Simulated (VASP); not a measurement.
# K8Sn7Sb8 (a cell with a defect) in VASP: single point with PBE

Aim: the single point of K8Sn7Sb8 (a cell with a defect) with PBE.

All numbers are computed with VASP 6.6.1; they aren't measurements. Logs are shortened: lines on timing, memory, paths and dates and some standing lists are left out, and cuts for length are marked.

### 1 The cell of the first run

The cell holds a defect, 23 atoms: a = 8.773 Å, b = 8.773 Å, c = 13.251 Å, α = 90.00°, β = 90.00°, γ = 60.00°.

### 2 Single point, PBE

INCAR

```
SYSTEM = K8Sn7Sb8
PREC = Accurate ; ENCUT = 400
EDIFF = 1E-6 ; ISMEAR = -1
SIGMA = 0.05 ; LREAL = .False.
LASPH = .True. ; NELM = 120
ALGO = Normal ; ISIF = 2
LWAVE = .False. ; LCHARG = .False.
GGA = PE ; NBANDS = 122
GGA_COMPAT = .False.
```

KPOINTS

```
regular mesh
0
Gamma
  2 2 1
  0 0 0
```

POSCAR

```
K8Sn7Sb8
1.0
    4.3865000000      7.5976400000      0.0000000000
   -4.3865000000      7.5976400000      0.0000000000
    0.0000000000      0.0000000000     13.2512620000
K Sn Sb
8 7 8
Direct
    0.1579779476      0.1460727840      0.7070291871
    0.2953807805      0.3479992691      0.2065158020
    0.1582911606      0.6925993790      0.7092275438
    0.3594868144      0.8164538724      0.1918954587
    0.6260731347      0.1888543954      0.7028453592
    0.8285963468      0.3173338368      0.1987410709
    0.6917329934      0.6575362534      0.7023572547
    0.8311577654      0.8572067794      0.1985968582
    0.0559643625     -0.0218865436     -0.0042325780
   -0.0189367147      0.0066055171      0.4988335451
   -0.0389031451      0.5226046629      0.0059692428
    0.0100879939      0.4930071778      0.4957108991
    0.5902679774      0.2090104828      0.0056162953
    0.4955367910     -0.0074092935      0.4986617124
    0.4962220583      0.5126647803      0.4985444405
    0.1629180183      0.1561948905      0.3887610855
    0.2763877998      0.3578700750      0.8842628725
    0.1638703390      0.6755796744      0.3882834707
    0.3918351395      0.8005657903      0.8980792924
    0.6461215503      0.1772242518      0.3915361420
    0.8160462161      0.3229204894      0.9010868550
    0.6757405435      0.6630684814      0.3856706629
    0.8146269498      0.8697212163      0.9027242085
```

Potentials or basis: VASP PAW PBE potentials, release 64 (K_sv, Sn_d, Sb).

The run is started by

```sh
$ cat potpaw_PBE.64/K_sv/POTCAR potpaw_PBE.64/Sn_d/POTCAR potpaw_PBE.64/Sb/POTCAR > POTCAR
$ mpirun -np 1 vasp_std > vasp.out
```

OUTCAR:

```text
SYSTEM = K8Sn7Sb8
   PREC = Accurate
   ENCUT = 400
   EDIFF = 1E-6
   ISMEAR = -1
   LREAL = .False.
   LASPH = .True.
   NELM = 120
   ISIF = 2
   GGA = PE

 ion  position               nearest neighbor table
   1  0.158  0.146  0.707-  17 3.46  21 3.66  10 3.66  19 3.69  14 3.77
   2  0.295  0.348  0.207-  16 3.46  18 3.48  13 3.48  20 3.62  11 3.68
   3  0.158  0.693  0.709-  17 3.47  19 3.65  23 3.66  10 3.67
   4  0.359  0.816  0.192-   9 3.48  22 3.52  18 3.66  16 3.68
   5  0.626  0.189  0.703-  17 3.58  23 3.60  21 3.61  15 3.67  14 3.68
   6  0.829  0.317  0.199-  20 3.55  16 3.58  22 3.61  11 3.63  13 3.72   9 3.76
   7  0.692  0.658  0.702-  19 3.45  12 3.65  21 3.68  23 3.70  14 3.72  15 3.75
   8  0.831  0.857  0.199-  20 3.54  18 3.57  11 3.62  22 3.64  13 3.74
   9  0.056  0.978  0.996-  19 2.86  21 2.96  23 2.99   4 3.48  13 3.54   6 3.76
  10  0.981  0.007  0.499-  16 2.91  18 2.91  20 2.92   1 3.66   3 3.67
  11  0.961  0.523  0.006-  17 2.89  21 2.97  23 2.98   8 3.62   6 3.63   2 3.68
  12  0.010  0.493  0.496-  18 2.93  16 2.93  22 2.93   7 3.65
  13  0.590  0.209  0.006-  17 2.88  23 2.96  21 2.97   2 3.48   9 3.54   6 3.72   8 3.74
  14  0.496  0.993  0.499-  16 2.92  20 2.92  22 2.92   5 3.68   7 3.72   1 3.77
  15  0.496  0.513  0.499-  18 2.92  20 2.92  22 2.92   5 3.67   7 3.75
  16  0.163  0.156  0.389-  10 2.91  14 2.92  12 2.93   2 3.46   6 3.58   4 3.68
  17  0.276  0.358  0.884-  13 2.88  11 2.89   1 3.46   3 3.47   5 3.58
  18  0.164  0.676  0.388-  10 2.91  15 2.92  12 2.93   2 3.48   8 3.57   4 3.66
  19  0.392  0.801  0.898-   9 2.86   7 3.45   3 3.65   1 3.69
  20  0.646  0.177  0.392-  10 2.92  14 2.92  15 2.92   8 3.54   6 3.55   2 3.62
  21  0.816  0.323  0.901-   9 2.96  13 2.97  11 2.97   5 3.61   1 3.66   7 3.68
  22  0.676  0.663  0.386-  14 2.92  15 2.92  12 2.93   4 3.52   6 3.61   8 3.64
  23  0.815  0.870  0.903-  13 2.96  11 2.98   9 2.99   5 3.60   3 3.66   7 3.70

  LATTYP: Found a hexagonal cell.
 ALAT       =     8.7729992488
 C/A-ratio  =     1.5104597213

  Lattice vectors:

 A1 = (   4.3865000000,  -7.5976400000,   0.0000000000)
 A2 = (   4.3865000000,   7.5976400000,   0.0000000000)
 A3 = (   0.0000000000,   0.0000000000,  13.2512620000)

Analysis of symmetry for initial positions (statically):
=====================================================================
 Subroutine PRICEL returns:
 Original cell was already a primitive cell.

 Routine SETGRP: Setting up the symmetry group for a
 hexagonal supercell.

 Subroutine GETGRP returns: Found  1 space group operations
 (whereof  1 operations were pure point group operations)
 out of a pool of 24 trial point group operations.

The static configuration has the point symmetry C_1 .

Analysis of symmetry for dynamics (positions and initial velocities):
=====================================================================
 Subroutine PRICEL returns:
 Original cell was already a primitive cell.

 Routine SETGRP: Setting up the symmetry group for a
 hexagonal supercell.

 Subroutine GETGRP returns: Found  1 space group operations
 (whereof  1 operations were pure point group operations)
 out of a pool of 24 trial point group operations.

The dynamic configuration has the point symmetry C_1 .

 Subroutine INISYM returns: Found  1 space group operations
 (whereof  1 operations are pure point group operations),
 and found     1 'primitive' translations

----------------------------------------------------------------------------------------

                                     Primitive cell

  volume of cell :     883.2509

  direct lattice vectors                    reciprocal lattice vectors
     4.386500000  7.597640000  0.000000000     0.113986094  0.065809909  0.000000000
    -4.386500000  7.597640000  0.000000000    -0.113986094  0.065809909  0.000000000
     0.000000000  0.000000000 13.251262000     0.000000000  0.000000000  0.075464510

  length of vectors
     8.772999249  8.772999249 13.251262000     0.131619808  0.131619808  0.075464510

  position of ions in fractional coordinates (direct lattice)
     0.157977948  0.146072784  0.707029187
     0.295380780  0.347999269  0.206515802
     0.158291161  0.692599379  0.709227544
     0.359486814  0.816453872  0.191895459
     0.626073135  0.188854395  0.702845359
     0.828596347  0.317333837  0.198741071
[... 15 lines left out ...]
     0.675740543  0.663068481  0.385670663
     0.814626950  0.869721216  0.902724208

  ion indices of the primitive-cell ions
   primitive index   ion index
                 1           1
                 2           2
                 3           3
                 4           4
                 5           5
                 6           6
[... 15 lines left out ...]
                22          22
                23          23

----------------------------------------------------------------------------------------

 KPOINTS: regular mesh

Automatic generation of k-mesh.
 Grid dimensions read from file:
 generate k-points for:    2    2    1

 Generating k-lattice:

  Cartesian coordinates                     Fractional coordinates (reciprocal lattice)
     0.056993047  0.032904955  0.000000000     0.500000000  0.000000000  0.000000000
    -0.056993047  0.032904955  0.000000000     0.000000000  0.500000000  0.000000000
     0.000000000  0.000000000  0.075464510     0.000000000  0.000000000  1.000000000

  Length of vectors
     0.065809904  0.065809904  0.075464510

  Shift w.r.t. Gamma in fractional coordinates (k-lattice)
     0.000000000  0.000000000  0.000000000

 Subroutine IBZKPT returns following result:
 ===========================================

 Found      4 irreducible k-points:

 Following reciprocal coordinates:
            Coordinates               Weight
  0.000000  0.000000  0.000000      1.000000
  0.500000  0.000000  0.000000      1.000000
  0.500000  0.500000  0.000000      1.000000
  0.000000  0.500000  0.000000      1.000000
   k-points           NKPTS =      4   k-points in BZ     NKDIM =      4   number of bands    NBANDS=    122
   number of dos      NEDOS =    301   number of ions     NIONS =     23
   total plane-waves  NPLWV = 324000
   dimension x,y,z NGX =    60 NGY =   60 NGZ =   90
   dimension x,y,z NGXF=   120 NGYF=  120 NGZF=  180
   ions per type =               8   7   8
   NGX,Y,Z   is equivalent  to a cutoff of  11.37, 11.37, 11.29 a.u.
   NGXF,Y,Z  is equivalent  to a cutoff of  22.74, 22.74, 22.58 a.u.
 SYSTEM =  K8Sn7Sb8
   PREC   = accura    normal or accurate (medium, high low for compatibility)
   ISTART =      0    job   : 0-new  1-cont  2-samecut
   ICHARG =      2    charge: 1-file 2-atom 10-const
   ISPIN  =      1    spin polarized calculation?
   LNONCOLLINEAR =      F non collinear calculations
   LSORBIT =      F    spin-orbit coupling
   LASPH  =      T    aspherical Exc in radial PAW
   ENCUT  =  400.0 eV  29.40 Ry    5.42 a.u.  14.31 14.31 21.61*2*pi/ulx,y,z
   NELM   =    120;   NELMIN=  2; NELMDL= -5     # of ELM steps
   EDIFF  = 0.1E-05   stopping-criterion for ELM
   LREAL  =      F    real-space projection
[... 7 lines left out ...]
   TEBEG  =    0.0;   TEEND  =   0.0 temperature during run
   PSTRESS=    0.0 pullay stress
   NELECT =     210.0000    total number of electrons
   NUPDOWN=      -1.0000    fix difference up-down
   EMIN   =  10.00;   EMAX   =-10.00  energy-range for DOS
   EFERMI =   0.00;   METHOD = LEGACY
   ISMEAR =    -1;   SIGMA  =   0.05  broadening in eV -4-tet -1-fermi 0-gaus
   EFERMI_NEDOS =   21; number of points for ismear=-14 and -15
   IALGO  =     38    algorithm
   IMIX   =      4    mixing-type and parameters
     AMIX     =   0.40;   BMIX     =  1.00
     AMIX_MAG =   1.60;   BMIX_MAG =  1.00
  volume/ion in A,a.u.               =      38.40       259.15
  Fermi-wavevector in a.u.,A,eV,Ry     =   1.014191  1.916544 13.994736  1.028584
  Thomas-Fermi vector in A             =   2.147404
   LORBIT       =      0    0 simple, 1 ext, 2 COOP (PROOUT), +10 PAW based schemes
   GGA     = PE    functional components
   LHFCALC =     F    Hartree Fock is set to
   AEXX    =    0.0000 exact exchange contribution
   IVDW    =     0    specifies the selected vdW correction
   LEPSILON=     F    determine dielectric tensor
   LRPA    =     F    only Hartree local field effects (RPA)
 non-spin polarized calculation
  energy-cutoff  :      400.00
  volume of cell :      883.25
 maximum number of plane-waves:     16054
 NGX is ok and might be reduce to    60
   NGX = 29   NGY = 29   NGZ = 43

 number of electron     209.9999982 magnetization

 Free energy of the ion-electron system (eV)
  ---------------------------------------------------
  ext. energy  EPLUGINS =         0.00000000
  ---------------------------------------------------
  free energy    TOTEN  =       -73.88439831 eV

  energy without entropy =      -73.83019457  energy(sigma->0) =      -73.85729644

 E-fermi :   3.2692     XC(G=0):  -7.9852

 val. band max:        3.0585159425   @ k =   0.5000   0.0000   0.0000
 cond. band min:       3.2927150270   @ k =   0.5000   0.5000   0.0000
 fundamental gap:      0.2341990845
 Fermi energy:         3.2692317053

 k-point     1 :       0.0000    0.0000    0.0000
  band No.  band energies     occupation
      1     -28.0730      2.00000
      2     -27.9188      2.00000
      3     -27.8381      2.00000
      4     -27.8325      2.00000
      5     -27.8120      2.00000
      6     -27.7723      2.00000
[... 109 lines left out ...]
    116       5.0465      0.00000
    117       5.1391      0.00000

 k-point     2 :       0.5000    0.0000    0.0000
  band No.  band energies     occupation
      1     -28.0730      2.00000
      2     -27.9188      2.00000
      3     -27.8382      2.00000
      4     -27.8325      2.00000
      5     -27.8120      2.00000
      6     -27.7723      2.00000
[... 109 lines left out ...]
    116       5.5026      0.00000
    117       5.5461      0.00000

 k-point     3 :       0.5000    0.5000    0.0000
  band No.  band energies     occupation
      1     -28.0730      2.00000
      2     -27.9188      2.00000
      3     -27.8376      2.00000
      4     -27.8331      2.00000
      5     -27.8120      2.00000
      6     -27.7724      2.00000
[... 109 lines left out ...]
    116       5.3230      0.00000
    117       5.5853      0.00000

 k-point     4 :       0.0000    0.5000    0.0000
  band No.  band energies     occupation
      1     -28.0730      2.00000
      2     -27.9188      2.00000
      3     -27.8376      2.00000
      4     -27.8331      2.00000
      5     -27.8120      2.00000
      6     -27.7724      2.00000
[... 109 lines left out ...]
    116       5.3511      0.00000
    117       5.5823      0.00000
 [bands above 117 left out]

------------------------ aborting loop because EDIFF is reached ----------------------------------------

  FORCE on cell =-STRESS in cart. coord.  units (eV):
  Direction    XX          YY          ZZ          XY          YZ          ZX
  --------------------------------------------------------------------------------------
  -------------------------------------------------------------------------------------
  Total        4.9299867      2.5055540     -0.9325258      1.7978863      0.1496768      0.3642802
  in kB        8.9427739      4.5449621     -1.6915598      3.2612848      0.2715069      0.6607878
  external PRESSURE =       3.9320587 kB  Pullay stress =       0.0000000 kB

 VOLUME and BASIS-vectors are now :
 -----------------------------------------------------------------------------
  energy-cutoff  :      400.00
  volume of cell :      883.25
      direct lattice vectors                 reciprocal lattice vectors
     4.386500000  7.597640000  0.000000000     0.113986094  0.065809909  0.000000000
    -4.386500000  7.597640000  0.000000000    -0.113986094  0.065809909  0.000000000
     0.000000000  0.000000000 13.251262000     0.000000000  0.000000000  0.075464510

 POSITION                                       TOTAL-FORCE (eV/Angst)
 -----------------------------------------------------------------------------------
      0.05222      2.31007      9.36903         0.000567     -0.005819     -0.013338
     -0.23081      4.88817      2.73659        -0.000068      0.009473      0.011446
     -2.34374      6.46476      9.39816        -0.012155     -0.006194     -0.028838
     -2.00449      8.93437      2.54286         0.004191      0.004611      0.003799
      1.91786      6.19153      9.31359         0.001566      0.002885     -0.001811
      2.24265      8.70637      2.63357         0.004631      0.007329      0.001669
[... 15 lines left out ...]
      0.05559     10.17179      5.11062         0.001055      0.000052     -0.004754
     -0.24167     12.79707     11.96224         0.030192     -0.000168     -0.017554
 -----------------------------------------------------------------------------------
    total drift:                                0.001036     -0.000279     -0.001682

  FREE ENERGIE OF THE ION-ELECTRON SYSTEM (eV)
  ---------------------------------------------------
  free  energy   TOTEN  =       -73.8843983067 eV

  energy  without entropy=      -73.8301945734  energy(sigma->0) =      -73.85729644
```

Run time: 15 min. Hardware: 1 thread of Intel Xeon 8259CL, shared host; peak memory 0.76 GiB.

What came out:

* Free energy: -73.8844 eV
* Pressure: 0.4 GPa
* Largest force: 0.040 eV/Å
* Band gap on the k mesh: zero (bands 105 and 106 overlap by 0.01 eV)

Forces on the atoms (eV/Å):
```
K    0.001 -0.006 -0.013
K    0.000  0.009  0.011
K   -0.012 -0.006 -0.029
K    0.004  0.005  0.004
K    0.002  0.003 -0.002
K    0.005  0.007  0.002
K    0.006 -0.003 -0.001
K    0.002 -0.009 -0.003
Sn   0.030 -0.024 -0.002
Sn   0.000 -0.001  0.000
Sn   0.003 -0.006  0.015
Sn  -0.004  0.005  0.007
Sn  -0.028  0.017  0.023
Sn   0.004  0.003  0.003
Sn  -0.001  0.001  0.006
Sb  -0.002 -0.001 -0.002
Sb   0.005  0.027  0.008
Sb   0.000  0.001  0.004
Sb  -0.031 -0.014  0.014
Sb  -0.004  0.000 -0.008
Sb  -0.009 -0.007 -0.014
Sb   0.001  0.000 -0.005
Sb   0.030  0.000 -0.018
```

Stress tensor (GPa, compression positive):
```
 0.89  0.33  0.07
 0.33  0.45  0.03
 0.07  0.03 -0.17
```

Levels at points of the mesh, in eV from the Fermi level:
```csv
k point,band 103,band 104,band 105,band 106,band 107,band 108
"(0.00, 0.00, 0.00)",-0.36,-0.24,0.03,0.42,0.77,0.82
"(0.50, 0.00, 0.00)",-0.73,-0.52,-0.21,0.27,0.79,1.00
"(0.50, 0.50, 0.00)",-0.54,-0.32,-0.27,0.02,0.86,0.97
"(0.00, 0.50, 0.00)",-0.55,-0.32,-0.26,0.04,0.86,0.96
```

Caveat: the k points lie up to 0.47 Å⁻¹ apart; spin-orbit coupling is left out, which moves the levels of the heavy elements.

The gap in the log of VASP goes by the Fermi energy; the results here count the filled bands.